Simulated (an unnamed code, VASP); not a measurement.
# Zr2C: VASP beside the unnamed code

```
Zr C
1.0
    -2.94066    2.94066    2.55640
     2.94066   -2.94066    2.55640
     2.94066    2.94066   -2.55640
Zr C
4 2
Direct
  0.82789 0.67211 0.50000
  0.32789 0.82789 0.15577
  0.17211 0.32789 0.50000
  0.67211 0.17211 0.84423
  0.75000 0.75000 0.00000
  0.25000 0.25000 0.00000
```

Alike in both runs: functional PBEsol; k mesh 10 × 10 × 10; occupations gaussian, width 0.1 eV; no spin polarisation.

The unnamed code relaxed the structure, and its values are those at the end. VASP's run is a single point on that final structure, the one shown.

```csv
,VASP,unnamed code
version,VASP 6.6.1,unnamed code
potentials or method,"VASP PAW PBE potentials, release 64 (Zr_sv, C)","scalar-relativistic, plane waves, PAW"
plane-wave cutoff (eV),520,420
valence electrons in the cell,56,56
```

```tsv
	VASP	unnamed code	unnamed code less VASP
gap on the k mesh at the Fermi level (eV)	none	none	-
pressure (GPa)	0.2	0.0	-0.23
```

VASP's potentials were made for PBE, not for PBEsol. A gap of «none» marks a metal or a gap that the smearing closes.

Cost of the runs:

- unnamed code: 65 s of wall time on 1 thread of an Arm Neoverse V2, started by `dft run input.yaml --threads 1 --pin off --max-ram 2560MiB --backend cpu --events-out ev --progress --plain --runs-dir out`.

Each time is that of a single run on a shared host, so it is rough. The unnamed code's time covers its whole relaxation, of 4 steps. The unnamed code was a development build. These times show the scale of the cost.
